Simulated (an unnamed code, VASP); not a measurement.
One calculation of LaSc, two programs

INCAR

```
SYSTEM = LaSc
  ALGO = Normal
  EDIFF = 1E-6
  EDIFFG = -0.01
  ENCUT = 600
  GGA = CA
  IBRION = 2
  ISIF = 3
  ISMEAR = -1
  LASPH = .TRUE.
  LCHARG = .FALSE.
  LREAL = .FALSE.
  LWAVE = .FALSE.
  NELM = 60
  NSW = 60
  PREC = Accurate
  SIGMA = 0.1
```

KPOINTS

```
k-points
0
G
  6 6 2
  0 0 0
```

File POSCAR:

```
LaSc
1.0
    3.4862920000      0.0000000000      0.0000000000
   -1.7431460000      3.0192200000      0.0000000000
    0.0000000000      0.0000000000      8.6172430000
Sc La
2 2
Direct
    0.3333000000      0.6667000000      0.2500000000
    0.6666000000      0.3333000000      0.7500000000
    0.0000000000      0.0000000000      0.0000000000
    0.0000000000      0.0000000000      0.5000000000
```

Input for the unnamed code:

```yaml
crystal:
  lattice:
    - [3.486292, 0.0, 0.0]
    - [-1.743146, 3.01922, 0.0]
    - [0.0, 0.0, 8.617243]
  atoms:
    - { symbol: Sc, position: [0.3333, 0.6667, 0.25] }
    - { symbol: Sc, position: [0.6666, 0.3333, 0.75] }
    - { symbol: La, position: [0.0, 0.0, 0.0] }
    - { symbol: La, position: [0.0, 0.0, 0.5] }
  symmetry: { tolerance: 0.0003 }
kpoints:
  mp_grid: { grid: [6, 6, 2], shift: [0, 0, 0] }
magnetization:
  spin_polarized: false
scf:
  occupations: { method: fermi_dirac }
hamiltonian:
  pseudopotentials: { kind: paw }
  xc: lda
basis:
  ecutwfc: 420
output:
  forces: true
  stress: true
  eigenvalues: true
relax:
  max_steps: 40
  cell: {}
```

Alike in both runs: task relaxation of cell and atoms; functional LDA; k mesh 6 × 6 × 2; no spin polarisation.

|  | VASP | unnamed code |
| --- | --- | --- |
| version | VASP 6.6.1 | unnamed code |
| potentials or method | VASP PAW LDA potentials, release 64 (Sc_sv, La) | PAW plane waves |
| plane-wave cutoff (eV) | 600 | 420 |
| occupations | fermi-dirac, width 0.1 eV | fermi-dirac |
| valence electrons in the cell | 44 | 44 |

```csv
,VASP,unnamed code,unnamed code less VASP
"gap on the k mesh at the Fermi level, each at its own relaxed structure (eV)",none,none,-
relaxed volume (Å³/atom),26.63,26.66,+0.033
relaxed length of the cell vector where the two differ most in proportion (Å),3.403,3.405,+0.0027
```

LDA's correlation is that of Perdew and Zunger in VASP and of Perdew and Wang (1992) in the unnamed code. A gap of «none» marks a metal or a gap that the smearing closes. The unnamed code's warnings: structure snapped to symmetry.

The k mesh is coarse, so the values compare programs but aren't converged. Spin-orbit coupling is off throughout. Noted on VASP's run: the volume moved by over 15 %.

Cost of the runs:

|  | unnamed code | VASP |
| --- | --- | --- |
| wall time | 13 s | not given |
| run on | 1 thread | 1 core |
| processor | AMD EPYC 9R45 (Zen 5) | Intel Xeon 8259CL |
| launch command | `dft run input.yaml --threads 1 --pin off --max-ram 2560MiB --backend cpu --events-out ev --progress --plain --runs-dir out` | `mpirun -np 1 vasp_std > vasp.out` |

Each time is that of a single run on a shared host, so it is rough. The unnamed code's time covers its whole relaxation, of 11 steps. The unnamed code was a development build. These times show the scale of the cost.
